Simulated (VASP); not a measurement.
**ZnSe: single point with PBE**

ZnSe:

```
Zn Se
1.0
     0.00000    8.50140    8.50140
     8.50140    0.00000    8.50140
     8.50140    8.50140    0.00000
Zn Se
27 27
Cartesian
  0.0000 0.0000 0.0000
  2.8338 2.8338 0.0000
  5.6676 5.6676 0.0000
  2.8338 0.0000 2.8338
  5.6676 2.8338 2.8338
  8.5014 5.6676 2.8338
  5.6676 0.0000 5.6676
  8.5014 2.8338 5.6676
  11.3352 5.6676 5.6676
  0.0000 2.8338 2.8338
  2.8338 5.6676 2.8338
  5.6676 8.5014 2.8338
  2.8338 2.8338 5.6676
  5.6676 5.6676 5.6676
  8.5014 8.5014 5.6676
  5.6676 2.8338 8.5014
  8.5014 5.6676 8.5014
  11.3352 8.5014 8.5014
  0.0000 5.6676 5.6676
  2.8338 8.5014 5.6676
  5.6676 11.3352 5.6676
  2.8338 5.6676 8.5014
  5.6676 8.5014 8.5014
  8.5014 11.3352 8.5014
  5.6676 5.6676 11.3352
  8.5014 8.5014 11.3352
  11.3352 11.3352 11.3352
  1.4169 1.4169 1.4169
  4.2507 4.2507 1.4169
  7.0845 7.0845 1.4169
  4.2507 1.4169 4.2507
  7.0845 4.2507 4.2507
  9.9183 7.0845 4.2507
  7.0845 1.4169 7.0845
  9.9183 4.2507 7.0845
  12.7521 7.0845 7.0845
  1.4169 4.2507 4.2507
  4.2507 7.0845 4.2507
  7.0845 9.9183 4.2507
  4.2507 4.2507 7.0845
  7.0845 7.0845 7.0845
  9.9183 9.9183 7.0845
  7.0845 4.2507 9.9183
  9.9183 7.0845 9.9183
  12.7521 9.9183 9.9183
  1.4169 7.0845 7.0845
  4.2507 9.9183 7.0845
  7.0845 12.7521 7.0845
  4.2507 7.0845 9.9183
  7.0845 9.9183 9.9183
  9.9183 12.7521 9.9183
  7.0845 7.0845 12.7521
  9.9183 9.9183 12.7521
  12.7521 12.7521 12.7521
```

| Item | Value |
| --- | --- |
| Program | VASP 6.6.1 |
| Task | single point |
| Functional | PBE |
| Potentials or basis | VASP PAW PBE potentials, release 64 (Zn, Se) |
| Cutoff | 520 eV |
| k mesh | 1 × 1 × 1 |
| Occupations | gaussian, width 0.05 eV |
| Spin | no spin polarisation |

```yaml
Pressure: 3.8 GPa
Band_gap_on_the_k_mesh: 1.25 eV
```

Levels at points of the mesh, in eV from the valence-band top:
| k point | band 241 | band 242 | band 243 | band 244 | band 245 | band 246 |
| --- | --- | --- | --- | --- | --- | --- |
| (0.00, 0.00, 0.00) | 0.00 | 0.00 | 0.00 | 1.25 | 2.63 | 2.63 |

It took 13 min on 1 thread of Intel(R) Xeon(R) Platinum 8375C CPU @ 2.90GHz (Ice Lake) (shared host), peak memory 1.3 GiB.

Caveat: the k points lie up to 0.64 Å⁻¹ apart; an odd mesh through Γ misses points on the zone boundary, where band edges can lie.
